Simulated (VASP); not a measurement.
# HfC (Fm-3m) in VASP: relaxation of cell and atoms with r2SCAN

Aim: the relaxation of cell and atoms of HfC with r2SCAN.

All numbers are computed with VASP 6.6.1; they aren't measurements. Logs are shortened: lines on timing, memory, paths and dates and some standing lists are left out, and cuts for length are marked.

## Step 1: The cell of the first run

Symmetry: Fm-3m, No. 225, cubic system. The conventional cell has a = 4.642 Å, b = 4.642 Å, c = 4.642 Å, α = 90.00°, β = 90.00°, γ = 90.00°. Hf (site symmetry m-3m) has 6 C at 2.32 Å within 3.1 Å. Within 3.1 Å of C (site symmetry m-3m) lie 6 Hf at 2.32 Å.

## Step 2: Relaxation of cell and atoms, r2SCAN

POSCAR

```
HfC
1.0
    0.0000000000      2.3212359673      2.3212359673
    2.3212359673      0.0000000000      2.3212359673
    2.3212359673      2.3212359673      0.0000000000
Hf C
1 1
Direct
    0.0000000000      0.0000000000      0.0000000000
    0.5000000000      0.5000000000      0.5000000000
```

INCAR.step1

```
SYSTEM = HfC
PREC = Accurate
ENCUT = 660
ISMEAR = 0
SIGMA = 0.1
LREAL = .False.
LASPH = .True.
NELM = 120
GGA = PE
ALGO = Normal
EDIFF = 1E-5
LWAVE = .True.
LCHARG = .False.
GGA_COMPAT = .False.
IBRION = 2
ISIF = 3
EDIFFG = -0.005
NELMIN = 4
NSW = 100
```

INCAR.step2

```
SYSTEM = HfC
PREC = Accurate
ENCUT = 660
EDIFF = 1E-7
ISMEAR = 0
SIGMA = 0.1
LREAL = .False.
LASPH = .True.
NELM = 120
ALGO = Normal
ISIF = 3
LWAVE = .False.
LCHARG = .False.
METAGGA = R2SCAN
LMIXTAU = .True.
IBRION = 2
NSW = 80
EDIFFG = -0.01
ISTART = 1
GGA_COMPAT = .False.
NELMIN = 4
```

KPOINTS

```
Automatic mesh
0
Gamma
  16 16 16
  0 0 0
```

Potentials or basis: VASP PAW PBE potentials, release 64 (Hf_pv, C).

Run with:

```console
$ cat potpaw_PBE.64/Hf_pv/POTCAR potpaw_PBE.64/C/POTCAR > POTCAR
$ cp INCAR.step1 INCAR
$ mpirun -np 1 vasp_std > vasp.out
$ cp INCAR.step2 INCAR
$ mpirun -np 1 vasp_std > vasp.out
```

OUTCAR:

```text
SYSTEM = HfC
   PREC = Accurate
   ENCUT = 660
   EDIFF = 1E-7
   ISMEAR = 0
   LREAL = .False.
   LASPH = .True.
   NELM = 120
   ISIF = 3
   METAGGA = R2SCAN
   IBRION = 2
   NSW = 80
   EDIFFG = -0.01
   ISTART = 1
   NELMIN = 4

 ion  position               nearest neighbor table
   1  0.000  0.000  0.000-   2 2.32   2 2.32   2 2.32   2 2.32   2 2.32   2 2.32
   2  0.500  0.500  0.500-   1 2.32   1 2.32   1 2.32   1 2.32   1 2.32   1 2.32

  LATTYP: Found a face centered cubic cell.
 ALAT       =     4.6424719346

  Lattice vectors:

 A1 = (   0.0000000000,   2.3212359673,   2.3212359673)
 A2 = (   2.3212359673,   0.0000000000,   2.3212359673)
 A3 = (   2.3212359673,   2.3212359673,   0.0000000000)

Analysis of symmetry for initial positions (statically):
=====================================================================
 Subroutine PRICEL returns:
 Original cell was already a primitive cell.

 Routine SETGRP: Setting up the symmetry group for a
 face centered cubic supercell.

 Subroutine GETGRP returns: Found 48 space group operations
 (whereof 48 operations were pure point group operations)
 out of a pool of 48 trial point group operations.

The static configuration has the point symmetry O_h .

Analysis of symmetry for dynamics (positions and initial velocities):
=====================================================================
 Subroutine PRICEL returns:
 Original cell was already a primitive cell.

 Routine SETGRP: Setting up the symmetry group for a
 face centered cubic supercell.

 Subroutine GETGRP returns: Found 48 space group operations
 (whereof 48 operations were pure point group operations)
 out of a pool of 48 trial point group operations.

The dynamic configuration has the point symmetry O_h .

 Subroutine INISYM returns: Found 48 space group operations
 (whereof 48 operations are pure point group operations),
 and found     1 'primitive' translations

----------------------------------------------------------------------------------------

                                     Primitive cell

  volume of cell :      25.0143

  direct lattice vectors                    reciprocal lattice vectors
     0.000000000  2.321235967  2.321235967    -0.215402487  0.215402487  0.215402487
[... 96 lines left out ...]
   PSTRESS=    0.0 pullay stress
   NELECT =      14.0000    total number of electrons
   NUPDOWN=      -1.0000    fix difference up-down
   EMIN   =  10.00;   EMAX   =-10.00  energy-range for DOS
   EFERMI =   0.00;   METHOD = LEGACY
   ISMEAR =     0;   SIGMA  =   0.10  broadening in eV -4-tet -1-fermi 0-gaus
   EFERMI_NEDOS =   21; number of points for ismear=-14 and -15
   IALGO  =     38    algorithm
   IMIX   =      4    mixing-type and parameters
     AMIX     =   0.40;   BMIX     =  1.00
     AMIX_MAG =   1.60;   BMIX_MAG =  1.00
  volume/ion in A,a.u.               =      12.51        84.40
  Fermi-wavevector in a.u.,A,eV,Ry     =   1.349133  2.549492 24.764792  1.820161
  Thomas-Fermi vector in A             =   2.476745
   LORBIT       =      0    0 simple, 1 ext, 2 COOP (PROOUT), +10 PAW based schemes
   METAGGA = R2SCAN    functional components
   LHFCALC =     F    Hartree Fock is set to
   AEXX    =    0.0000 exact exchange contribution
   IVDW    =     0    specifies the selected vdW correction
   LEPSILON=     F    determine dielectric tensor
   LRPA    =     F    only Hartree local field effects (RPA)
 conjugate gradient relaxation of ions
 non-spin polarized calculation
 Gauss-broadening in eV      SIGMA  =   0.10
  energy-cutoff  :      660.00
  volume of cell :       25.01
 maximum number of plane-waves:       982
   NGX = 13   NGY = 13   NGZ = 13

--------------------------------------- Ionic step        1  -------------------------------------------

 number of electron      14.0000000 magnetization

 Free energy of the ion-electron system (eV)
  ---------------------------------------------------
  ext. energy  EPLUGINS =         0.00000000
  ---------------------------------------------------
  free energy    TOTEN  =       -57.34524626 eV

  energy without entropy =      -57.34349917  energy(sigma->0) =      -57.34437272

------------------------ aborting loop because EDIFF is reached ----------------------------------------

  FORCE on cell =-STRESS in cart. coord.  units (eV):
  Direction    XX          YY          ZZ          XY          YZ          ZX
  --------------------------------------------------------------------------------------
  -------------------------------------------------------------------------------------
  Total       -0.2346924     -0.2346924     -0.2346924      0.0000000     -0.0000000      0.0000000
  in kB      -15.0321746    -15.0321746    -15.0321746      0.0000000     -0.0000000      0.0000000
  external PRESSURE =     -15.0321746 kB  Pullay stress =       0.0000000 kB
[... 59 lines left out ...]
--------------------------------------- Ionic step        3  -------------------------------------------

 number of electron      14.0000000 magnetization

 Free energy of the ion-electron system (eV)
  ---------------------------------------------------
  ext. energy  EPLUGINS =         0.00000000
  ---------------------------------------------------
  free energy    TOTEN  =       -57.34590348 eV

  energy without entropy =      -57.34414684  energy(sigma->0) =      -57.34502516

 E-fermi :   5.9626     XC(G=0): -13.1608

 val. band max:        5.9578317043   @ k =   0.5000   0.4375   0.0000
 cond. band min:       5.9662036735   @ k =   0.1250   0.1250   0.0000
 fundamental gap:      0.0083719692
 Fermi energy:         5.9626101583

 k-point     1 :       0.0000    0.0000    0.0000
  band No.  band energies     occupation
      1     -24.7248      2.00000
      2     -24.7248      2.00000
      3     -24.7248      2.00000
      4      -7.1145      2.00000
      5       6.9855      0.00000
      6       6.9855      0.00000
      7       6.9855      0.00000
      8       7.6134      0.00000
      9       7.6134      0.00000
     10       7.6134      0.00000
     11       9.5516      0.00000
[... 309 lines left out ...]
 k-point    24 :      -0.0625    0.0625    0.0000
  band No.  band energies     occupation
      1     -24.7942      2.00000
      2     -24.7436      2.00000
      3     -24.7264      2.00000
      4      -6.8467      2.00000
      5       5.5639      2.00000
      6       5.8428      1.90993
      7       6.0517      0.20780
      8       7.7819      0.00000
      9       8.3912      0.00000
     10       8.4392      0.00000
     11      10.1842      0.00000

 [... further k-points ...]
[... 5 lines left out ...]
  --------------------------------------------------------------------------------------
  -------------------------------------------------------------------------------------
  Total       -0.0110600     -0.0110600     -0.0110600      0.0000000      0.0000000     -0.0000000
  in kB       -0.7124706     -0.7124706     -0.7124706      0.0000000      0.0000000     -0.0000000
  external PRESSURE =      -0.7124706 kB  Pullay stress =       0.0000000 kB
[... 17 lines left out ...]
  FREE ENERGIE OF THE ION-ELECTRON SYSTEM (eV)
  ---------------------------------------------------
  free  energy   TOTEN  =       -57.3459034812 eV

  energy  without entropy=      -57.3441468354  energy(sigma->0) =      -57.34502516

 reached required accuracy - stopping structural energy minimisation
```

OUTCAR.step1:

```text
SYSTEM = HfC
   PREC = Accurate
   ENCUT = 660
   ISMEAR = 0
   LREAL = .False.
   LASPH = .True.
   NELM = 120
   GGA = PE
   EDIFF = 1E-5
   IBRION = 2
[... 625 lines left out ...]
  -------------------------------------------------------------------------------------
  Total       -0.0002565     -0.0002565     -0.0002565     -0.0000000      0.0000000      0.0000000
  in kB       -0.0163838     -0.0163838     -0.0163838     -0.0000000      0.0000000      0.0000000
  external PRESSURE =      -0.0163838 kB  Pullay stress =       0.0000000 kB
[... 17 lines left out ...]
  FREE ENERGIE OF THE ION-ELECTRON SYSTEM (eV)
  ---------------------------------------------------
  free  energy   TOTEN  =       -21.0484783766 eV

  energy  without entropy=      -21.0463469024  energy(sigma->0) =      -21.04741264

 reached required accuracy - stopping structural energy minimisation
```

OSZICAR.step1:

```text
N       E                     dE             d eps       ncg     rms          rms(c)
DAV:   1     0.309332484098E+02    0.30933E+02   -0.89736E+03  3190   0.147E+03
DAV:   2    -0.221406303083E+02   -0.53074E+02   -0.50424E+02  4328   0.240E+02
[... 16 lines left out ...]
   2 F= -.21048191E+02 E0= -.21047131E+02  d E =0.169984E-03
       N       E                     dE             d eps       ncg     rms          rms(c)
DAV:   1    -0.210490712563E+02   -0.88455E-03   -0.16739E-02  3199   0.126E+00    0.370E-01
DAV:   2    -0.210486385557E+02    0.43270E-03   -0.56019E-04  3214   0.244E-01    0.194E-01
DAV:   3    -0.210484776847E+02    0.16087E-03   -0.48772E-04  3240   0.200E-01    0.133E-01
DAV:   4    -0.210484783766E+02   -0.69191E-06   -0.59966E-06  2298   0.273E-02
   3 F= -.21048478E+02 E0= -.21047413E+02  d E =-.117560E-03
```

Run time: 17 min. Hardware: 1 thread of Oxide Virtual Turin-like, shared host; peak memory 0.19 GiB.

What came out:

| Item | Value |
| --- | --- |
| Free energy | -57.3459 eV |
| Relaxed volume | 12.44 Å³/atom |
| Relaxed cell | a = 3.276 Å, b = 3.276 Å, c = 3.276 Å, α = 60.00°, β = 60.00°, γ = 60.00° |
| Space group after relaxing (to 0.1 Å) | Fm-3m (No. 225) |
| Energy gained by relaxing | 0.3 meV/atom |
| Ionic steps | 3 |
| Pressure after relaxing | -0.1 GPa |
| Band gap on the k mesh | zero (bands 7 and 8 overlap by 1.46 eV) |

The path:
```
step  energy change (eV)  largest force (eV/Å)  pressure (GPa)  volume (Å³)
   1              0.0000                0.0000           -1.50        25.01
   2              0.0018                0.0000            2.85        24.59
   3             -0.0007                0.0000           -0.07        24.87
```

Final structure:
```
CELL_PARAMETERS angstrom
0.00000 2.31680 2.31680
2.31680 0.00000 2.31680
2.31680 2.31680 0.00000
ATOMIC_POSITIONS crystal
Hf 0.00000 0.00000 0.00000
C 0.50000 0.50000 0.50000
```

Caveat: the PAW data sets were made with another functional, which shifts forces and pressure a little; spin-orbit coupling is left out, which moves the levels of the heavy elements.
